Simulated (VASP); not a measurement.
# HgTe (R3m) in VASP: notebook

Runs on HgTe. Level: PBE. Tasks: single point.

Everything below comes from runs of VASP 6.6.1. Logs are shortened: lines on timing, memory, paths and dates and some standing lists are left out, and cuts for length are marked.

### 1 The cell of the first run

It takes space group R3m (No. 160, trigonal). The conventional cell has a = 4.670 Å, b = 4.670 Å, c = 10.639 Å, α = 90.00°, β = 90.00°, γ = 120.00°. Within 3.5 Å of Hg (site symmetry 3m) lie 4 Te at 2.66 to 2.84 Å. Within 3.5 Å of Te (site symmetry 3m) lie 4 Hg at 2.66 to 2.84 Å.

### 2 Single point, PBE

Input file INCAR:

```
SYSTEM = HgTe
PREC = Accurate
ENCUT = 520
EDIFF = 1E-6
ISMEAR = 0
SIGMA = 0.15
LREAL = .False.
LASPH = .True.
NELM = 100
ALGO = Normal
ISIF = 2
LWAVE = .False.
LCHARG = .False.
GGA = PE
NBANDS = 16
```

Input file KPOINTS:

```
Automatic mesh
0
Gamma
  14 14 14
  0 0 0
```

Input file POSCAR:

```
HgTe
1.0
   -0.1541133069      3.1483146971      3.1483146971
    3.1483146971     -0.1541133069      3.1483146971
    3.1483146971      3.1483146971     -0.1541133069
Hg Te
1 1
Direct
    0.0000000000      0.0000000000      0.0000000000
    0.7500000000      0.7500000000      0.7500000000
```

Potentials or basis: VASP PAW PBE potentials, release 64 (Hg, Te).

Run with:

```bash
$ cat potpaw_PBE.64/Hg/POTCAR potpaw_PBE.64/Te/POTCAR > POTCAR
$ mpirun -np 1 vasp_std > vasp.out
```

OUTCAR:

```text
SYSTEM = HgTe
   PREC = Accurate
   ENCUT = 520
   EDIFF = 1E-6
   ISMEAR = 0
   LREAL = .False.
   LASPH = .True.
   NELM = 100
   ISIF = 2
   GGA = PE

 ion  position               nearest neighbor table
   1  0.000  0.000  0.000-   2 2.66   2 2.84   2 2.84   2 2.84
   2  0.750  0.750  0.750-   1 2.66   1 2.84   1 2.84   1 2.84

  LATTYP: Found a trigonal (rhomboedric) cell.
 ALAT       =     4.4550557545
 COS(alpha) =     0.4505091948

  Lattice vectors:

 A1 = (  -0.1541133069,   3.1483146971,   3.1483146971)
 A2 = (   3.1483146971,  -0.1541133069,   3.1483146971)
 A3 = (   3.1483146971,   3.1483146971,  -0.1541133069)

Analysis of symmetry for initial positions (statically):
=====================================================================
 Subroutine PRICEL returns:
 Original cell was already a primitive cell.

 Routine SETGRP: Setting up the symmetry group for a
 trigonal (rhombohedral) supercell.

 Subroutine GETGRP returns: Found  6 space group operations
 (whereof  6 operations were pure point group operations)
 out of a pool of 12 trial point group operations.

The static configuration has the point symmetry C_3v.

Analysis of symmetry for dynamics (positions and initial velocities):
=====================================================================
 Subroutine PRICEL returns:
 Original cell was already a primitive cell.

 Routine SETGRP: Setting up the symmetry group for a
 trigonal (rhombohedral) supercell.

 Subroutine GETGRP returns: Found  6 space group operations
 (whereof  6 operations were pure point group operations)
 out of a pool of 12 trial point group operations.

The dynamic configuration has the point symmetry C_3v.

 Subroutine INISYM returns: Found  6 space group operations
 (whereof  6 operations are pure point group operations),
 and found     1 'primitive' translations

----------------------------------------------------------------------------------------

                                     Primitive cell

  volume of cell :      66.9905

  direct lattice vectors                    reciprocal lattice vectors
    -0.154113307  3.148314697  3.148314697    -0.147605094  0.155202415  0.155202415
     3.148314697 -0.154113307  3.148314697     0.155202415 -0.147605094  0.155202415
     3.148314697  3.148314697 -0.154113307     0.155202415  0.155202415 -0.147605094

  length of vectors
     4.455055754  4.455055754  4.455055754     0.264504902  0.264504902  0.264504902

  position of ions in fractional coordinates (direct lattice)
     0.000000000  0.000000000  0.000000000
     0.750000000  0.750000000  0.750000000

  ion indices of the primitive-cell ions
   primitive index   ion index
                 1           1
                 2           2

----------------------------------------------------------------------------------------

 KPOINTS: Automatic mesh

Automatic generation of k-mesh.
 Grid dimensions read from file:
 generate k-points for:   14   14   14

 Generating k-lattice:

  Cartesian coordinates                     Fractional coordinates (reciprocal lattice)
    -0.010543221  0.011085887  0.011085887     0.071428571  0.000000000 -0.000000000
     0.011085887 -0.010543221  0.011085887     0.000000000  0.071428571 -0.000000000
     0.011085887  0.011085887 -0.010543221     0.000000000  0.000000000  0.071428571

  Length of vectors
     0.018893207  0.018893207  0.018893207

  Shift w.r.t. Gamma in fractional coordinates (k-lattice)
     0.000000000  0.000000000  0.000000000

 Subroutine IBZKPT returns following result:
 ===========================================

 Found    288 irreducible k-points:

 Following reciprocal coordinates:
            Coordinates               Weight
  0.000000  0.000000  0.000000      1.000000
  0.071429  0.000000  0.000000      6.000000
  0.142857  0.000000 -0.000000      6.000000
  0.214286  0.000000 -0.000000      6.000000
  0.285714  0.000000 -0.000000      6.000000
  0.357143 -0.000000 -0.000000      6.000000
[... 16 lines left out ...]
  0.214286  0.142857  0.000000     12.000000
  0.285714  0.142857  0.000000     12.000000
 [... further k-points ...]
   k-points           NKPTS =    288   k-points in BZ     NKDIM =    288   number of bands    NBANDS=     16
   number of dos      NEDOS =    301   number of ions     NIONS =      2
   total plane-waves  NPLWV =  46656
   dimension x,y,z NGX =    36 NGY =   36 NGZ =   36
   dimension x,y,z NGXF=    72 NGYF=   72 NGZF=   72
   ions per type =               1   1
   NGX,Y,Z   is equivalent  to a cutoff of  13.43, 13.43, 13.43 a.u.
   NGXF,Y,Z  is equivalent  to a cutoff of  26.87, 26.87, 26.87 a.u.
 SYSTEM =  HgTe
   PREC   = accura    normal or accurate (medium, high low for compatibility)
   ISTART =      0    job   : 0-new  1-cont  2-samecut
   ICHARG =      2    charge: 1-file 2-atom 10-const
   ISPIN  =      1    spin polarized calculation?
   LNONCOLLINEAR =      F non collinear calculations
   LSORBIT =      F    spin-orbit coupling
   LASPH  =      T    aspherical Exc in radial PAW
   ENCUT  =  520.0 eV  38.22 Ry    6.18 a.u.   8.28  8.28  8.28*2*pi/ulx,y,z
   NELM   =    100;   NELMIN=  2; NELMDL= -5     # of ELM steps
   EDIFF  = 0.1E-05   stopping-criterion for ELM
   LREAL  =      F    real-space projection
   EDIFFG = 0.1E-04   stopping-criterion for IOM
   NSW    =      0    number of steps for IOM
   IBRION =     -1    ionic relax: 0-MD 1-quasi-New 2-CG
   NFREE  =      0    steps in history (QN), initial steepest desc. (CG)
   ISIF   =      2    stress and relaxation
   ISYM   =      2    0-nonsym 1-usesym 2-fastsym
   POTIM  = 0.5000    time-step for ionic-motion
   TEBEG  =    0.0;   TEEND  =   0.0 temperature during run
   PSTRESS=    0.0 pullay stress
   NELECT =      18.0000    total number of electrons
   NUPDOWN=      -1.0000    fix difference up-down
   EMIN   =  10.00;   EMAX   =-10.00  energy-range for DOS
   EFERMI =   0.00;   METHOD = LEGACY
   ISMEAR =     0;   SIGMA  =   0.15  broadening in eV -4-tet -1-fermi 0-gaus
   EFERMI_NEDOS =   21; number of points for ismear=-14 and -15
   IALGO  =     38    algorithm
   IMIX   =      4    mixing-type and parameters
     AMIX     =   0.40;   BMIX     =  1.00
     AMIX_MAG =   1.60;   BMIX_MAG =  1.00
  volume/ion in A,a.u.               =      33.50       226.04
  Fermi-wavevector in a.u.,A,eV,Ry     =   1.056399  1.996305 15.183815  1.115979
  Thomas-Fermi vector in A             =   2.191633
   LORBIT       =      0    0 simple, 1 ext, 2 COOP (PROOUT), +10 PAW based schemes
   GGA     = PE    functional components
   LHFCALC =     F    Hartree Fock is set to
   AEXX    =    0.0000 exact exchange contribution
   IVDW    =     0    specifies the selected vdW correction
   LEPSILON=     F    determine dielectric tensor
   LRPA    =     F    only Hartree local field effects (RPA)
 non-spin polarized calculation
 Gauss-broadening in eV      SIGMA  =   0.15
  energy-cutoff  :      520.00
  volume of cell :       66.99
 maximum number of plane-waves:      1826
 NGX is ok and might be reduce to    36
   NGX = 17   NGY = 17   NGZ = 17

 number of electron      18.0000003 magnetization

 Free energy of the ion-electron system (eV)
  ---------------------------------------------------
  ext. energy  EPLUGINS =         0.00000000
  ---------------------------------------------------
  free energy    TOTEN  =        -3.50250623 eV

  energy without entropy =       -3.50237427  energy(sigma->0) =       -3.50244025

 E-fermi :   3.3568     XC(G=0):  -8.7786

 val. band max:        3.1661137500   @ k =   0.0714   0.0000   0.0000
 cond. band min:       3.3993971871   @ k =   0.0000   0.0000   0.0000
 fundamental gap:      0.2332834371
 Fermi energy:         3.3568491134

 k-point     1 :       0.0000    0.0000    0.0000
  band No.  band energies     occupation
      1      -8.8878      2.00000
      2      -4.3163      2.00000
      3      -4.2029      2.00000
      4      -4.2029      2.00000
      5      -3.6929      2.00000
      6      -3.6929      2.00000
[... 8 lines left out ...]
     15      12.7729      0.00000
     16      12.7729      0.00000

 k-point     2 :       0.0714    0.0000    0.0000
  band No.  band energies     occupation
      1      -8.8631      2.00000
      2      -4.3094      2.00000
      3      -4.1973      2.00000
      4      -4.1930      2.00000
      5      -3.6934      2.00000
      6      -3.6933      2.00000
[... 8 lines left out ...]
     15      12.2176      0.00000
     16      12.4654      0.00000

 k-point     3 :       0.1429    0.0000   -0.0000
  band No.  band energies     occupation
      1      -8.7929      2.00000
      2      -4.2897      2.00000
      3      -4.1820      2.00000
      4      -4.1600      2.00000
      5      -3.6940      2.00000
      6      -3.6938      2.00000
[... 8 lines left out ...]
     15      11.7547      0.00000
     16      12.1554      0.00000

 k-point     4 :       0.2143    0.0000   -0.0000
  band No.  band energies     occupation
      1      -8.6880      2.00000
      2      -4.2598      2.00000
      3      -4.1616      2.00000
      4      -4.0935      2.00000
      5      -3.6925      2.00000
      6      -3.6924      2.00000
[... 8 lines left out ...]
     15      11.5230      0.00000
     16      12.0162      0.00000
[... 324 lines left out ...]
 k-point    22 :       0.1429    0.1429   -0.0000
  band No.  band energies     occupation
      1      -8.7528      2.00000
      2      -4.2830      2.00000
      3      -4.1705      2.00000
      4      -4.1417      2.00000
      5      -3.7119      2.00000
      6      -3.6827      2.00000
[... 8 lines left out ...]
     15      11.3881      0.00000
     16      12.8333      0.00000

 k-point    23 :       0.2143    0.1429    0.0000
  band No.  band energies     occupation
      1      -8.6708      2.00000
      2      -4.2590      2.00000
      3      -4.1497      2.00000
      4      -4.0995      2.00000
      5      -3.7163      2.00000
      6      -3.6780      2.00000
[... 8 lines left out ...]
     15      11.9360      0.00000
     16      12.7413      0.00000

 k-point    24 :       0.2857    0.1429    0.0000
  band No.  band energies     occupation
      1      -8.5634      2.00000
      2      -4.2223      2.00000
      3      -4.1271      2.00000
      4      -4.0256      2.00000
      5      -3.7107      2.00000
      6      -3.6730      2.00000
[... 8 lines left out ...]
     15      12.2120      0.00000
     16      12.7216      0.00000

 [... further k-points ...]

------------------------ aborting loop because EDIFF is reached ----------------------------------------

  FORCE on cell =-STRESS in cart. coord.  units (eV):
  Direction    XX          YY          ZZ          XY          YZ          ZX
  --------------------------------------------------------------------------------------
  -------------------------------------------------------------------------------------
  Total        1.9498737      1.9498737      1.9498737      1.0079358      1.0079358      1.0079358
  in kB       46.6341482     46.6341482     46.6341482     24.1062928     24.1062928     24.1062928
  external PRESSURE =      46.6341482 kB  Pullay stress =       0.0000000 kB

 VOLUME and BASIS-vectors are now :
 -----------------------------------------------------------------------------
  energy-cutoff  :      520.00
  volume of cell :       66.99
      direct lattice vectors                 reciprocal lattice vectors
    -0.154113307  3.148314697  3.148314697    -0.147605094  0.155202415  0.155202415
     3.148314697 -0.154113307  3.148314697     0.155202415 -0.147605094  0.155202415
     3.148314697  3.148314697 -0.154113307     0.155202415  0.155202415 -0.147605094

 POSITION                                       TOTAL-FORCE (eV/Angst)
 -----------------------------------------------------------------------------------
      0.00000      0.00000      0.00000         0.427658      0.427658      0.427658
      4.60689      4.60689      4.60689        -0.427658     -0.427658     -0.427658
 -----------------------------------------------------------------------------------
    total drift:                               -0.000318     -0.000318     -0.000318

  FREE ENERGIE OF THE ION-ELECTRON SYSTEM (eV)
  ---------------------------------------------------
  free  energy   TOTEN  =        -3.5025062266 eV

  energy  without entropy=       -3.5023742699  energy(sigma->0) =       -3.50244025
```

It took 5.3 min on 1 thread of AMD EPYC 7R43 (Zen 3), shared host; peak memory 0.41 GiB.

Results:

```yaml
Free_energy: -3.5025 eV
Pressure: 4.7 GPa
Largest_force: 0.741 eV/Å
Band_gap_on_the_k_mesh: 0.23 eV, indirect (least direct gap 0.28 eV)
```

Forces on the atoms (eV/Å):
```
Hg   0.428  0.428  0.428
Te  -0.428 -0.428 -0.428
```

Stress tensor (GPa, compression positive):
```
4.66 2.41 2.41
2.41 4.66 2.41
2.41 2.41 4.66
```

Levels at points of the mesh, in eV from the valence-band top:
```csv
k point,band 5,band 6,band 7,band 8,band 9,band 10,band 11,band 12,band 13,band 14
"(0.00, 0.00, 0.00)",-6.86,-6.86,-0.81,-0.05,-0.05,0.23,3.98,3.98,4.85,6.56
"(0.50, 0.00, 0.00)",-6.83,-6.55,-5.50,-0.90,-0.87,0.85,4.87,5.41,6.87,7.87
"(0.50, 0.50, 0.00)",-6.80,-6.39,-5.46,-2.49,-2.06,1.82,2.59,7.95,8.82,9.21
"(0.50, 0.50, 0.50)",-6.85,-6.57,-5.56,-1.26,-1.26,0.39,4.82,4.82,6.79,8.33
```

Caveat: spin-orbit coupling is left out, which moves the levels of the heavy elements. A k mesh can miss the band edges.

### 3 Single point, PBE

Input file INCAR:

```
PREC = Accurate
ENCUT = 520
EDIFF = 1E-7
ISMEAR = 0
SIGMA = 0.15
LREAL = F
LASPH = T
NELM = 100
ALGO = Normal
ISIF = 2
LWAVE = F
LCHARG = F
GGA = PE
NBANDS = 16
```

Input file KPOINTS:

```
regular mesh
0
Gamma
  14 14 14
```

Input file POSCAR:

```
HgTe
1.0
   -1.3537851681      2.7075703362      2.7075703362
    2.7075703362     -1.3537851681      2.7075703362
    2.7075703362      2.7075703362     -1.3537851681
Hg Te
1 1
Direct
    0.0000000000      0.0000000000      0.0000000000
    0.7500000000      0.7500000000      0.7500000000
```

Potentials or basis: VASP PAW PBE potentials, release 64 (Hg, Te).

Run with:

```bash
$ cat potpaw_PBE.64/Hg/POTCAR potpaw_PBE.64/Te/POTCAR > POTCAR
$ mpirun -np 1 vasp_std > vasp.out
```

Wall time 3.2 min (1 thread of Intel Xeon Platinum 8488C (Sapphire Rapids), shared host); peak memory 0.42 GiB.

It converged, with:

| Item | Value |
| --- | --- |
| Free energy | 11.3552 eV |
| Pressure | 78.9 GPa |
| Largest force | 52.828 eV/Å |
| Band gap on the k mesh | zero (band 9 reaches 3.84 eV, above the bottom of band 10 at 3.62 eV) |

Forces on the atoms (eV/Å):
```
Hg   30.500  30.500  30.500
Te  -30.500 -30.500 -30.500
```

Stress tensor (GPa, compression positive):
```
78.94 74.86 74.86
74.86 78.94 74.86
74.86 74.86 78.94
```

Levels at points of the mesh, in eV from the Fermi level:
```tsv
k point	band 7	band 8	band 9	band 10	band 11	band 12
(0.00, 0.00, 0.00)	-3.03	-0.13	-0.13	0.47	2.66	2.66
(0.50, 0.00, 0.00)	-5.54	-1.15	0.06	1.83	3.85	4.31
(0.50, 0.50, 0.00)	-5.19	-3.84	-0.24	0.12	4.15	6.55
(0.50, 0.50, 0.50)	-4.90	-2.91	-2.91	-0.16	2.52	2.52
```

Caveat: spin-orbit coupling is left out, which moves the levels of the heavy elements; forces of over 1 eV/Å act on the atoms, so gaps and moduli don't describe the material at rest.
